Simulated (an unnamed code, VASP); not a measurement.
TaV in VASP and in the unnamed code

```
Ta V
1.0
     1.44005   -2.06841    0.00000
     1.44005    2.06841    0.00000
     0.00000    0.00000    3.89108
Ta V
1 1
Direct
  0.00000 0.00000 0.00000
  0.50000 0.50000 0.50000
```

Change from the starting cell: volume scaled by 0.72, PAW files.

Alike in both runs: task single point; functional PBE; k mesh 12 × 12 × 8; occupations fermi-dirac, width 0.08 eV; collinear spin.

```csv
,VASP,unnamed code
version,VASP 6.6.1,unnamed code
potentials or method,"VASP PAW PBE potentials, release 64 (Ta_pv, V_sv)","PAW with the unnamed code's default frozen-core files, scalar-relativistic"
plane-wave cutoff (eV),500,420
valence electrons in the cell,24,26
```

|  | VASP | unnamed code | unnamed code less VASP |
| --- | --- | --- | --- |
| pressure (GPa) | 110.5 | 109.1 | -1.45 |
| traceless stress, the component that is largest in VASP (GPa) | -2.63 | -2.69 | -0.053 |
| net moment per atom (μB) | 0.00 | 0.00 | 0.000 |

Both programs put the cell under a high pressure, so it lies far from rest at this level. VASP's potentials hold 24 valence electrons a cell and the unnamed code's 26, so a difference there can come from the potentials and not from the codes. The unnamed code's warnings: seeded moment not kept.

Neither program's run includes spin-orbit coupling. Noted on VASP's run: the cell as given lies far from equilibrium.

Time and hardware:

- unnamed code: 24 s of wall time on 1 thread of an Arm Neoverse V1, started by `dft run input.yaml --threads 1 --pin off --max-ram 3072MiB --backend cpu --events-out ev --progress --plain --runs-dir out`.

Each time is that of a single run on a shared host, so it is rough. A time includes anything else that the run computed. The unnamed code was a development build. These times show the scale of the cost.
